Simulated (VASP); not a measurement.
## Be7Te: relaxation of cell and atoms with PBE

Crystal: Be7Te.

```
Be Te
1.0
     3.83587    0.00000    0.00000
    -1.91794    3.32196    0.00000
     0.00000    0.00000    7.24363
Be Te
7 1
Direct
  0.33345 0.33574 0.25941
  0.33333 0.66667 0.51800
  0.00229 0.66655 0.25941
  0.66426 0.99771 0.25941
  0.99837 0.33431 0.00524
  0.66569 0.66406 0.00524
  0.33594 0.00163 0.00524
  0.00000 0.00000 0.66704
```

```yaml
Program: VASP 6.6.1
Task: relaxation of cell and atoms
Functional: PBE
Potentials_or_basis: VASP PAW PBE potentials, release 64 (Be, Te)
Cutoff: 600 eV
k_mesh: 12 × 12 × 4
Occupations: gaussian, width 0.1 eV
Spin: no spin polarisation
Dipole_correction: no
Further_INCAR_settings: ALGO = Fast; EDIFF = 1e-06; IBRION = 2; EDIFFG = -0.01; NSW = 100; ISIF = 3
```

```yaml
Relaxed_volume: 11.55 Å³/atom
Relaxed_cell: a = 3.843 Å, b = 3.843 Å, c = 7.222 Å, α = 90.00°, β = 90.00°, γ = 120.00°
Space_group_after_relaxing_to_0.1_Å: P3 (No. 143)
Energy_gained_by_relaxing: 0.4 meV/atom
Ionic_steps: 7
Pressure_after_relaxing: 0.0 GPa
Largest_force_after_relaxing: 0.010 eV/Å
Band_gap_on_the_k_mesh: zero (bands 10 and 11 overlap by 1.83 eV)
```

Forces on the atoms (eV/Å):
```
Be   0.000  0.001  0.005
Be   0.000  0.000 -0.005
Be   0.001  0.000  0.005
Be  -0.001 -0.001  0.005
Be   0.000  0.000  0.000
Be   0.000  0.000  0.000
Be   0.000 -0.001  0.000
Te   0.000  0.000 -0.010
```

Step by step:
| step | energy change (eV) | largest force (eV/Å) | pressure (GPa) | volume (Å³) |
| --- | --- | --- | --- | --- |
| 1 | 0.0000 | 0.0840 | 0.08 | 92.30 |
| 2 | -0.0022 | 0.0502 | -0.02 | 92.38 |
| 3 | -0.0027 | 0.0410 | -0.08 | 92.44 |
| 4 | -0.0027 | 0.0420 | -0.08 | 92.44 |
| 5 | -0.0029 | 0.0287 | 0.02 | 92.36 |
| 6 | -0.0030 | 0.0166 | 0.12 | 92.28 |
| 7 | -0.0031 | 0.0096 | 0.04 | 92.38 |

Final structure:
```
Be Te
1.0
     3.84339    0.00000    0.00000
    -1.92170    3.32848    0.00000
     0.00000    0.00000    7.22169
Be Te
7 1
Direct
  0.33254 0.33398 0.25913
  0.33333 0.66667 0.51757
  0.00144 0.66745 0.25913
  0.66602 0.99856 0.25913
  0.99827 0.33303 0.00626
  0.66697 0.66524 0.00626
  0.33476 0.00173 0.00626
  0.00000 0.00000 0.66525
```

Levels at points of the mesh, in eV from the Fermi level:
| k point | band 7 | band 8 | band 9 | band 10 | band 11 | band 12 | band 13 | band 14 |
| --- | --- | --- | --- | --- | --- | --- | --- | --- |
| (0.00, 0.00, 0.00) | -0.81 | -0.45 | -0.20 | 0.16 | 0.16 | 0.52 | 0.52 | 2.67 |
| (0.50, 0.00, 0.00) | -3.36 | -3.09 | -1.90 | 0.02 | 0.79 | 1.01 | 2.18 | 3.03 |
| (0.00, 0.00, 0.50) | -0.77 | -0.40 | 0.15 | 0.15 | 0.57 | 0.57 | 1.82 | 2.54 |
| (0.50, 0.00, 0.50) | -3.17 | -2.65 | -2.41 | -2.13 | -1.14 | 1.58 | 3.33 | 3.66 |

Wall time 6.9 min on 1 thread of Intel Xeon 8259CL (shared host), peak memory 0.37 GiB.

Caveat: spin-orbit coupling is left out, which moves the levels of the heavy elements.
